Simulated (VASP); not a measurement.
Runs of VASP 6.6.1 on P. The structure is that of space group Fd-3m (No. 227), or close to it. The cells are those of the table. This isn't the form of P at room conditions, which is orthorhombic.

```tsv
task	cell	gap on the mesh (eV)	pressure (GPa)
electric field gradients	a = 3.875 Å, angles 60.0°, 2 atoms	none	-0.1
electric field gradients	a = 3.849 Å, angles 60.0°, 2 atoms	none	(a)
electric field gradients	a = 3.951 Å, angles 60.0°, 2 atoms	none	-2.4
electric field gradients	a = 3.797 Å, angles 60.0°, 2 atoms	none	2.8
electric field gradients	a = 3.901 Å, angles 60.0°, 2 atoms	none	-0.9
single point	a = 3.951 Å, angles 60.0°, 2 atoms	none	-2.4
single point	a = 3.875 Å, angles 60.0°, 2 atoms	none	-0.1
```

Alike in all rows: level PBE; potentials or basis VASP PAW PBE potentials, release 64 (P); no spin polarisation; k mesh 11 × 11 × 11; cutoff (eV) 520; smearing fermi-dirac 0.08 eV.

Question: Estimate the missing entries.

Answer: (a) 0.8.

A gap of «none» marks levels without a gap at the run's occupations.

Run times: 7 timed runs behind this (inputs of 2 atoms) took 20 to 26 s of wall time each (median 23 s), on one MPI rank of AMD EPYC 7R13 (Zen 3). Launch command: `mpirun -np 1 vasp_std > vasp.out`. The hosts were shared with other jobs, which can slow a run.
